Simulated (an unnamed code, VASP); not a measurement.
# Al2Ru: VASP beside the unnamed code

Contents of INCAR:

```
ALGO     = Normal         # electronic algorithm
EDIFF    = 1E-6           # SCF threshold, eV
ENCUT    = 500            # plane-wave cutoff, eV
GGA      = PS             # functional
GGA_COMPAT= F            
ISIF     = 2              # what is computed and relaxed
ISMEAR   = 0              # smearing method
LASPH    = T              # aspherical terms in the spheres
LCHARG   = T              # write CHGCAR
LELF     = T              # ELF
LREAL    = F              # projectors in reciprocal space
LVHAR    = T            
LWAVE    = F              # write WAVECAR
NBANDS   = 17             # bands
NELM     = 120            # most SCF steps
PREC     = Accurate       # precision mode
SIGMA    = 0.15           # smearing width, eV
```

KPOINTS

```
k-points
0
Gamma
  22 22 22
```

Contents of POSCAR:

```
Al2Ru
1.0
   -1.6074992485      1.6074992485      4.1483787927
    1.6074992485     -1.6074992485      4.1483787927
    1.6074992485      1.6074992485     -4.1483787927
Al Ru
2 1
Direct
    0.6590760825      0.6590760825      0.0000000000
    0.3409239175      0.3409239175      0.0000000000
    0.0000000000      0.0000000000      0.0000000000
```

Input for the unnamed code:

```yaml
crystal:
  lattice:
    - [-1.6074992485, 1.6074992485, 4.1483787927]
    - [1.6074992485, -1.6074992485, 4.1483787927]
    - [1.6074992485, 1.6074992485, -4.1483787927]
  atoms:
    - { symbol: Al, position: [0.6590760825, 0.6590760825, 0.0] }
    - { symbol: Al, position: [0.3409239175, 0.3409239175, 0.0] }
    - { symbol: Ru, position: [0.0, 0.0, 0.0] }
basis:
  ecutwfc: 420
  xc_grid: 2
kpoints:
  mp_grid: { grid: [22, 22, 22] }
hamiltonian:
  xc: pbesol
scf:
  occupations: { method: gaussian, width: 0.15 }
output:
  forces: true
  eigenvalues: true
  stress: true
```

Alike in both runs: task single point; functional PBEsol; k mesh 22 × 22 × 22; occupations gaussian, width 0.15 eV; no spin polarisation.

|  | VASP | unnamed code |
| --- | --- | --- |
| version | VASP 6.6.1 | unnamed code |
| potentials or method | VASP PAW PBE potentials, release 64 (Al, Ru_pv) | scalar-relativistic, plane waves, PAW |
| plane-wave cutoff (eV) | 500 | 420 |
| valence electrons in the cell | 20 | 22 |

The unnamed code gave:

- gap on the k mesh at the Fermi level (eV): none
- pressure (GPa): -6.8
- traceless stress, the component that is largest in VASP (GPa): 5.80
- rms of the force components (eV/Å): 0.118

Problem. What did VASP give for the same quantities?

Solution. gap on the k mesh at the Fermi level (eV): none; pressure (GPa): -6.7; traceless stress, the component that is largest in VASP (GPa): 5.82; rms of the force components (eV/Å): 0.119.

VASP's potentials were made for PBE, not for PBEsol. Atom by atom the forces differ by 0.000 eV/Å (rms over components). A gap of «none» marks a metal or a gap that the smearing closes. With one functional, cell and mesh, what is left measures potentials, basis and numerics. VASP's potentials hold 20 valence electrons a cell and the unnamed code's 22, so a difference there can come from the potentials and not from the codes.

How long it took:

|  | VASP | unnamed code |
| --- | --- | --- |
| wall time | not given | 10 s |
| run on | 1 core | 2 threads |
| processor | Intel Xeon | Intel Xeon Platinum 8488C (Sapphire Rapids) |
| launch command | `mpirun -np 1 vasp_std > vasp.out` | `dft run input.yaml --threads 2 --pin off --max-ram 5120MiB --backend cpu --events-out ev --progress --plain --runs-dir out` |

Each run was timed once on a host shared with other jobs, which can slow it. A run may also have computed things that aren't shown. The unnamed code was a development build.
